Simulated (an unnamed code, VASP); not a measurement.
# LiTa3O4 in VASP and in the unnamed code

```
Li Ta O
1.0
     2.87952    0.00000    0.00000
     0.00000    2.89865    0.00000
     0.00000    0.00000   10.87713
Li Ta O
1 3 4
Cartesian
  0.0000 0.0000 9.4151
  1.4398 0.0000 4.1319
  1.4398 1.4493 6.5476
  0.0000 1.4493 0.9046
  0.0000 0.0000 7.4696
  1.4398 0.0000 1.5574
  1.4398 1.4493 10.2720
  0.0000 1.4493 3.2103
```

Change from the starting cell: species swapped into the Ba4GaSn3 type (Pmm2, No. 25).

Alike in both runs: task relaxation of cell and atoms; functional PBE; k mesh 10 × 10 × 4; occupations gaussian, width 0.1 eV; no spin polarisation.

|  | VASP | unnamed code |
| --- | --- | --- |
| version | VASP 6.6.1 | unnamed code |
| potentials or method | VASP PAW PBE potentials, release 64 (Li_sv, Ta_pv, O) | scalar-relativistic, plane waves, PAW |
| plane-wave cutoff (eV) | 600 | 420 |
| valence electrons in the cell | 60 | 66 |

|  | VASP | unnamed code | unnamed code less VASP |
| --- | --- | --- | --- |
| gap on the k mesh at the Fermi level, each at its own relaxed structure (eV) | none | none | - |
| relaxed volume (Å³/atom) | 11.35 | 11.34 | -0.005 |
| relaxed length of the cell vector where the two differ most in proportion (Å) | 2.862 | 2.860 | -0.0025 |

A gap of «none» marks a metal or a gap that the smearing closes. VASP's potentials hold 60 valence electrons a cell and the unnamed code's 66, so a difference there can come from the potentials and not from the codes.

Neither program's run includes spin-orbit coupling. Noted on VASP's run: the cutoff is under 1.25 times that of the potentials, so the pressure is a little rough.

Time and hardware:

- unnamed code: 5.9 min of wall time on 1 thread of an Intel Xeon at 2.7 GHz, started by `dft run input.yaml --threads 1 --pin off --max-ram 2560MiB --backend cpu --events-out ev --progress --plain --runs-dir out`.

Each run was timed once on a host shared with other jobs, which can slow it. The unnamed code's time covers its whole relaxation, of 9 steps. The unnamed code was a development build.
